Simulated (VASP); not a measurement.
# EuAgP (P1) in VASP: single point with r2SCAN+U

Aim: the single point of EuAgP with r2SCAN+U.

All numbers are computed with VASP 6.6.1; they aren't measurements. Logs are shortened: lines on timing, memory, paths and dates and some standing lists are left out, and cuts for length are marked.

## 1. The cell of the first run

The typed cell holds 6 atoms: a = 4.537 Å, b = 4.349 Å, c = 8.385 Å, α = 88.55°, β = 92.75°, γ = 59.74°.

## 2. Single point, r2SCAN+U, collinear spin, antiferromagnetic start

POSCAR reads:

```
EuAgP
1.0
    2.3059470000      3.9060510000     -0.1087120000
   -2.1181150000      3.7976060000      0.0575290000
   -0.3047570000     -0.0541720000      8.3791220000
Eu Ag P
2 2 2
Direct
    0.3041740000      0.3237150000      0.7277480000
    0.9697430000      0.0423460000      0.4860110000
    0.5577370000      0.7430430000      0.2411830000
    0.9240870000      0.1037280000      0.9580750000
    0.3202070000      0.3653400000      0.2683790000
    0.7049130000      0.6171790000      0.7655760000
```

INCAR.step1 reads:

```
SYSTEM = EuAgP
PREC = Accurate ; ENCUT = 520
ISMEAR = -1 ; SIGMA = 0.0345
LREAL = .False. ; LASPH = .True.
NELM = 150 ; ISPIN = 2
MAGMOM = 7 -7 0 0 0 0 ; LMAXMIX = 6
LDAU = .True. ; LDAUTYPE = 2
LDAUL = 3 -1 -1 ; LDAUU = 6.73 0 0
LDAUJ = 0 0 0 ; NBANDS = 46
GGA = PE ; ALGO = Normal
EDIFF = 1E-4 ; LWAVE = .True.
LCHARG = .False.
```

INCAR.step2 reads:

```
SYSTEM = EuAgP
PREC = Accurate ; ENCUT = 520
EDIFF = 1E-6 ; ISMEAR = -1
SIGMA = 0.0345 ; LREAL = .False.
LASPH = .True. ; NELM = 150
ALGO = Normal ; ISIF = 2
LWAVE = .False. ; LCHARG = .False.
ISPIN = 2 ; MAGMOM = 7 -7 0 0 0 0
LORBIT = 11 ; LMAXMIX = 6
LDAU = .True. ; LDAUTYPE = 2
LDAUL = 3 -1 -1 ; LDAUU = 6.73 0 0
LDAUJ = 0 0 0 ; LDAUPRINT = 1
METAGGA = R2SCAN ; LMIXTAU = .True.
NBANDS = 46 ; ISTART = 1
```

KPOINTS reads:

```
Automatic mesh
0
Gamma
  5 5 2
  0.5 0.5 0.5
```

Potentials or basis: VASP PAW PBE potentials, release 64 (Eu, Ag, P).

Command:

```bash
$ cat potpaw_PBE.64/Eu/POTCAR potpaw_PBE.64/Ag/POTCAR potpaw_PBE.64/P/POTCAR > POTCAR
$ cp INCAR.step1 INCAR
$ mpirun -np 1 vasp_std > vasp.out
$ cp INCAR.step2 INCAR
$ mpirun -np 1 vasp_std > vasp.out
```

OUTCAR:

```text
SYSTEM = EuAgP
   PREC = Accurate
   ENCUT = 520
   EDIFF = 1E-6
   ISMEAR = -1
   LREAL = .False.
   LASPH = .True.
   NELM = 150
   ISIF = 2
   ISPIN = 2
   LORBIT = 11
   METAGGA = R2SCAN
   ISTART = 1

 ion  position               nearest neighbor table
   1  0.304  0.324  0.728-   6 2.39   6 2.67   6 2.71   4 3.04   4 3.08   2 3.10   2 3.28   2 3.42

   2  0.970  0.042  0.486-   5 3.03   1 3.10   3 3.19   5 3.20   5 3.22   3 3.25   1 3.28   3 3.41
                             1 3.42
   3  0.558  0.743  0.241-   5 2.38   5 2.39   5 2.98   2 3.19   2 3.25   4 3.31   2 3.41   4 3.49

   4  0.924  0.104  0.958-   6 2.45   1 3.04   1 3.08   6 3.20   3 3.31   3 3.49
   5  0.320  0.365  0.268-   3 2.38   3 2.39   3 2.98   2 3.03   2 3.20   2 3.22
   6  0.705  0.617  0.766-   1 2.39   4 2.45   1 2.67   1 2.71   4 3.20

  LATTYP: Found a triclinic cell.
 ALAT       =     4.4285122748
 B/A-ratio  =     0.9819864699
 C/A-ratio  =     1.8933756536
 COS(alpha) =     0.0252808898
 COS(beta)  =     0.0739810918
 COS(gamma) =     0.4656868478

  Lattice vectors:

 A1 = (   4.4240620000,   0.1084450000,  -0.1662410000)
 A2 = (   2.1181150000,  -3.7976060000,  -0.0575290000)
 A3 = (   0.3047570000,   0.0541720000,  -8.3791220000)

Analysis of symmetry for initial positions (statically):
=====================================================================
 Subroutine PRICEL returns:
 Original cell was already a primitive cell.

 Routine SETGRP: Setting up the symmetry group for a
 triclinic supercell.

 Subroutine GETGRP returns: Found  1 space group operations
 (whereof  1 operations were pure point group operations)
 out of a pool of  2 trial point group operations.

The static configuration has the point symmetry C_1 .

Analysis of symmetry for dynamics (positions and initial velocities):
=====================================================================
 Subroutine PRICEL returns:
 Original cell was already a primitive cell.

 Routine SETGRP: Setting up the symmetry group for a
 triclinic supercell.

 Subroutine GETGRP returns: Found  1 space group operations
 (whereof  1 operations were pure point group operations)
 out of a pool of  2 trial point group operations.

The dynamic configuration has the point symmetry C_1 .

Analysis of structural, dynamic, and magnetic symmetry:
=====================================================================
 Subroutine PRICEL returns:
 Original cell was already a primitive cell.

 Routine SETGRP: Setting up the symmetry group for a
 triclinic supercell.

 Subroutine GETGRP returns: Found  1 space group operations
 (whereof  1 operations were pure point group operations)
 out of a pool of  2 trial point group operations.

The overall configuration has the point symmetry C_1 .

 Subroutine INISYM returns: Found  1 space group operations
 (whereof  1 operations are pure point group operations),
 and found     1 'primitive' translations

----------------------------------------------------------------------------------------

[... 203 lines left out ...]
 -0.0000 -0.0002  0.0002 -0.0002  0.0000  0.9783  0.0002
  0.0002  0.0009  0.0002 -0.0001 -0.0001  0.0002  0.9781

 occupancies and eigenvectors

  o =  0.0005  v =  0.0236 -0.1031  0.0954  0.0323  0.0428  0.1267 -0.9802  0.0000  0.0000  0.0000  0.0000  0.0000  0.0000  0.0000      0.0000  0.0000  0.0000  0.0000  0.0000  0.0000  0.0000  0.0000  0.0000  0.0000  0.0000  0.0000  0.0000  0.0000
  o =  0.0006  v =  0.5116  0.0466 -0.0469  0.8550  0.0414 -0.0095  0.0316  0.0000  0.0000  0.0000  0.0000  0.0000  0.0000  0.0000      0.0000  0.0000  0.0000  0.0000  0.0000  0.0000  0.0000  0.0000  0.0000  0.0000  0.0000  0.0000  0.0000  0.0000
  o =  0.0010  v = -0.1541 -0.2821 -0.8472  0.0452  0.3806  0.1782 -0.0153  0.0000  0.0000  0.0000  0.0000  0.0000  0.0000  0.0000      0.0000  0.0000  0.0000  0.0000  0.0000  0.0000  0.0000  0.0000  0.0000  0.0000  0.0000  0.0000  0.0000  0.0000
  o =  0.0010  v =  0.0496 -0.4010  0.4518 -0.0260  0.7815 -0.0972  0.1081  0.0000  0.0000  0.0000  0.0000  0.0000  0.0000  0.0000      0.0000  0.0000  0.0000  0.0000  0.0000  0.0000  0.0000  0.0000  0.0000  0.0000  0.0000  0.0000  0.0000  0.0000
  o =  0.0011  v =  0.8303 -0.0419 -0.1884 -0.5056  0.0055 -0.1299 -0.0271  0.0000  0.0000  0.0000  0.0000  0.0000  0.0000  0.0000      0.0000  0.0000  0.0000  0.0000  0.0000  0.0000  0.0000  0.0000  0.0000  0.0000  0.0000  0.0000  0.0000  0.0000
  o =  0.0016  v = -0.1404 -0.2137 -0.1450  0.0872 -0.1143 -0.9375 -0.1183  0.0000  0.0000  0.0000  0.0000  0.0000  0.0000  0.0000      0.0000  0.0000  0.0000  0.0000  0.0000  0.0000  0.0000  0.0000  0.0000  0.0000  0.0000  0.0000  0.0000  0.0000
  o =  0.0017  v =  0.0481 -0.8363  0.1013  0.0439 -0.4772  0.2165  0.1075  0.0000  0.0000  0.0000  0.0000  0.0000  0.0000  0.0000      0.0000  0.0000  0.0000  0.0000  0.0000  0.0000  0.0000  0.0000  0.0000  0.0000  0.0000  0.0000  0.0000  0.0000
  o =  0.9763  v =  0.0000  0.0000  0.0000  0.0000  0.0000  0.0000  0.0000 -0.2112 -0.8325 -0.0451  0.0964 -0.0034 -0.1147  0.4877      0.0000  0.0000  0.0000  0.0000  0.0000  0.0000  0.0000  0.0000  0.0000  0.0000  0.0000  0.0000  0.0000  0.0000
  o =  0.9772  v =  0.0000  0.0000  0.0000  0.0000  0.0000  0.0000  0.0000  0.3074  0.0123  0.1850  0.9005  0.1768  0.1666  0.0337      0.0000  0.0000  0.0000  0.0000  0.0000  0.0000  0.0000  0.0000  0.0000  0.0000  0.0000  0.0000  0.0000  0.0000
  o =  0.9782  v =  0.0000  0.0000  0.0000  0.0000  0.0000  0.0000  0.0000 -0.1078  0.1158 -0.7262  0.0267  0.1962  0.5997  0.2210      0.0000  0.0000  0.0000  0.0000  0.0000  0.0000  0.0000  0.0000  0.0000  0.0000  0.0000  0.0000  0.0000  0.0000
  o =  0.9784  v =  0.0000  0.0000  0.0000  0.0000  0.0000  0.0000  0.0000  0.1375  0.3731 -0.2886  0.0633  0.2449 -0.6649  0.5025      0.0000  0.0000  0.0000  0.0000  0.0000  0.0000  0.0000  0.0000  0.0000  0.0000  0.0000  0.0000  0.0000  0.0000
  o =  0.9788  v =  0.0000  0.0000  0.0000  0.0000  0.0000  0.0000  0.0000 -0.1327 -0.2566 -0.4924  0.2145  0.1634 -0.3856 -0.6728      0.0000  0.0000  0.0000  0.0000  0.0000  0.0000  0.0000  0.0000  0.0000  0.0000  0.0000  0.0000  0.0000  0.0000
  o =  0.9796  v =  0.0000  0.0000  0.0000  0.0000  0.0000  0.0000  0.0000 -0.8325  0.2204  0.2796  0.1442  0.3989  0.0033  0.0166      0.0000  0.0000  0.0000  0.0000  0.0000  0.0000  0.0000  0.0000  0.0000  0.0000  0.0000  0.0000  0.0000  0.0000
  o =  0.9797  v =  0.0000  0.0000  0.0000  0.0000  0.0000  0.0000  0.0000 -0.3459  0.1995 -0.1803  0.3290 -0.8273 -0.0932  0.0815      0.0000  0.0000  0.0000  0.0000  0.0000  0.0000  0.0000  0.0000  0.0000  0.0000  0.0000  0.0000  0.0000  0.0000

 number of electron      65.9999998 magnetization      -0.0000033

 Free energy of the ion-electron system (eV)
  ---------------------------------------------------
  ext. energy  EPLUGINS =         0.00000000
  ---------------------------------------------------
  free energy    TOTEN  =      -139.53494705 eV

  energy without entropy =     -139.53494494  energy(sigma->0) =     -139.53494599

 E-fermi :   5.0234     XC(G=0): -10.6600

 val. band max:        4.6748984474   @ k =   0.1000   0.1000   0.2500
 cond. band min:       5.4025298030   @ k =  -0.1000   0.5000   0.2500
 fundamental gap:      0.7276313555
 Fermi energy:         5.0234150759

 spin component 1

 k-point     1 :       0.1000    0.1000    0.2500
  band No.  band energies     occupation
      1     -36.9804      1.00000
      2     -33.6826      1.00000
      3     -15.7190      1.00000
      4     -15.5769      1.00000
      5     -15.4191      1.00000
      6     -13.2491      1.00000
[... 1141 lines left out ...]
     44      10.4521      0.00000
     45      10.7887      0.00000

 [... further k-points ...]

 spin component 2

 k-point     1 :       0.1000    0.1000    0.2500
  band No.  band energies     occupation
      1     -37.4233      1.00000
      2     -33.3053      1.00000
      3     -15.8971      1.00000
      4     -15.8172      1.00000
      5     -15.7251      1.00000
      6     -13.2265      1.00000
[... 1141 lines left out ...]
     44      10.4459      0.00000
     45      11.0565      0.00000

 [... further k-points ...]

 [bands above 45 left out]

------------------------ aborting loop because EDIFF is reached ----------------------------------------

  FORCE on cell =-STRESS in cart. coord.  units (eV):
  Direction    XX          YY          ZZ          XY          YZ          ZX
  --------------------------------------------------------------------------------------
  -------------------------------------------------------------------------------------
  Total       11.0846695      9.4476898     -3.4434390      2.6190736     -0.4628092      0.1348704
  in kB      124.6275791    106.2226261    -38.7154051     29.4468688     -5.2034746      1.5163798
  external PRESSURE =      64.0449333 kB  Pullay stress =       0.0000000 kB

 VOLUME and BASIS-vectors are now :
 -----------------------------------------------------------------------------
  energy-cutoff  :      520.00
  volume of cell :      142.50
      direct lattice vectors                 reciprocal lattice vectors
     2.305947000  3.906051000 -0.108712000     0.223322139  0.124422707  0.008926856
    -2.118115000  3.797606000  0.057529000    -0.229635538  0.135357819 -0.007476969
    -0.304757000 -0.054172000  8.379122000     0.004474037  0.000684945  0.119511400

 POSITION                                       TOTAL-FORCE (eV/Angst)
 -----------------------------------------------------------------------------------
     -0.20604      2.37804      6.08344         2.500300      2.072822     -0.447893
      1.99837      3.92235      3.96936         0.045128     -0.287978     -1.461835
     -0.36124      4.98727      2.00302         0.485736      0.335355     -0.613138
      1.61921      3.95155      7.93334         0.515571     -0.241364      1.014235
     -0.11724      2.62362      2.23499        -0.773718     -0.423014      0.859900
      0.08492      5.05576      6.37373        -2.773018     -1.455822      0.648731
 -----------------------------------------------------------------------------------
    total drift:                                0.000880     -0.001820      0.001238

  FREE ENERGIE OF THE ION-ELECTRON SYSTEM (eV)
  ---------------------------------------------------
  free  energy   TOTEN  =      -139.5349470462 eV

  energy  without entropy=     -139.5349449358  energy(sigma->0) =     -139.53494599

 total charge

# of ion       s       p       d       f       tot
--------------------------------------------------
    1        2.071   5.822   0.545   6.803  15.242
    2        2.045   5.808   0.283   6.848  14.984
    3        0.488   0.349   9.147   0.000   9.984
    4        0.381   0.176   9.254   0.000   9.810
    5        1.023   1.435   0.000   0.000   2.458
    6        1.049   1.575   0.000   0.000   2.623
--------------------------------------------------
tot          7.057  15.166  19.228  13.651  55.102

 magnetization (x)

# of ion       s       p       d       f       tot
--------------------------------------------------
    1       -0.018  -0.181   0.090   6.766   6.657
    2        0.024   0.193  -0.055  -6.834  -6.671
    3        0.005   0.001   0.010   0.000   0.017
    4        0.003   0.003  -0.007   0.000  -0.001
    5        0.005   0.027   0.000   0.000   0.032
    6       -0.009  -0.012   0.000   0.000  -0.021
--------------------------------------------------
tot          0.011   0.031   0.039  -0.068   0.012
```

It took 28 min on 1 thread of Intel Xeon 6975P-C (Granite Rapids), shared host; peak memory 0.51 GiB.

Results:

```
Free energy                                           : -139.5349 eV
Pressure                                              : 6.4 GPa
Largest force                                         : 3.279 eV/Å
Band gap on the k mesh                                : 0.73 eV
Net moment                                            : 0.00 μB per cell
Site moments                                          : Eu +6.66, -6.67; Ag +0.02, -0.00; P +0.03, -0.02 μB
Valence electrons inside the program's atomic spheres : Eu 15.24, 14.98; Ag 9.98, 9.81; P 2.46, 2.62
```

Forces in eV/Å, atoms in the order of the input:
```
Eu   2.500  2.073 -0.448
Eu   0.045 -0.288 -1.462
Ag   0.486  0.335 -0.613
Ag   0.516 -0.241  1.014
P   -0.774 -0.423  0.860
P   -2.773 -1.456  0.649
```

Stress tensor (GPa, compression positive):
```
12.46  2.94  0.15
 2.94 10.62 -0.52
 0.15 -0.52 -3.87
```

Eigenvalues of the final occupation matrices:
```tsv
site	spin	trace	eigenvalues
site 1 f	1	6.79	0.95 0.97 0.97 0.97 0.98 0.98 0.98
site 1 f	2	0.02	0.00 0.00 0.00 0.00 0.00 0.01 0.01
site 2 f	1	0.01	0.00 0.00 0.00 0.00 0.00 0.00 0.00
site 2 f	2	6.85	0.98 0.98 0.98 0.98 0.98 0.98 0.98
```

Caveat: the stress differs along the axes, from -4 to 12 GPa; the antiferromagnetic order is the one typed at the start, and another may lie lower; the PAW data sets were made with another functional, which shifts forces and pressure a little; spin-orbit coupling is left out, which moves the levels of the heavy elements; a shifted mesh leaves out Γ, where band edges can lie. The state reached can hang on the start; a lower one may exist.
